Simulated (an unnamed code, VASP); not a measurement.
CuO: VASP beside the unnamed code

```
CELL_PARAMETERS angstrom
2.83633 0.00000 0.00000
-1.41816 2.45633 0.00000
0.00000 0.00000 2.76811
ATOMIC_POSITIONS crystal
Cu 0.00000 0.00000 0.00000
O 0.66667 0.33333 0.50000
```

Alike in both runs: task relaxation of cell and atoms; functional PBE; k mesh 11 × 11 × 10; occupations fermi-dirac, width 0.05 eV; no spin polarisation; Hubbard terms Cu d U = 5.3 eV.

|  | VASP | unnamed code |
| --- | --- | --- |
| version | VASP 6.6.1 | unnamed code |
| potentials or method | VASP PAW PBE potentials, release 64 (Cu, O) | unnamed-code PAW |
| plane-wave cutoff (eV) | 600 | 420 |
| valence electrons in the cell | 17 | 25 |

|  | VASP | unnamed code | unnamed code less VASP |
| --- | --- | --- | --- |
| gap on the k mesh at the Fermi level, each at its own relaxed structure (eV) | none | none | - |
| relaxed volume (Å³/atom) | 9.51 | 9.92 | +0.408 |
| relaxed length of the cell vector where the two differ most (Å) | 2.653 | 2.690 | +0.0375 |

The programs project onto different local orbitals, so the same U acts differently, and such runs can settle in different states. A gap of «none» marks a metal or a gap that the smearing closes. VASP's potentials hold 17 valence electrons a cell and the unnamed code's 25, so a difference there can come from the potentials and not from the codes.

Noted on the unnamed code's run: the plane-wave basis is chosen anew once the cell has moved, so the energies of steps on either side of that aren't comparable.

How long it took:

|  | VASP | unnamed code |
| --- | --- | --- |
| wall time | not given | 19 s |
| run on | 1 core | 2 threads |
| processor | Intel Xeon 8259CL | Arm Neoverse V1 |
| launch command | `mpirun -np 1 vasp_std > vasp.out` | `dft run input.yaml --threads 2 --pin off --max-ram 5632MiB --backend cpu --events-out ev --progress --plain --runs-dir out` |

Each time is that of a single run on a shared host, so it is rough. The unnamed code's time covers its whole relaxation, of 8 steps. The unnamed code was a development build. These times show the scale of the cost.
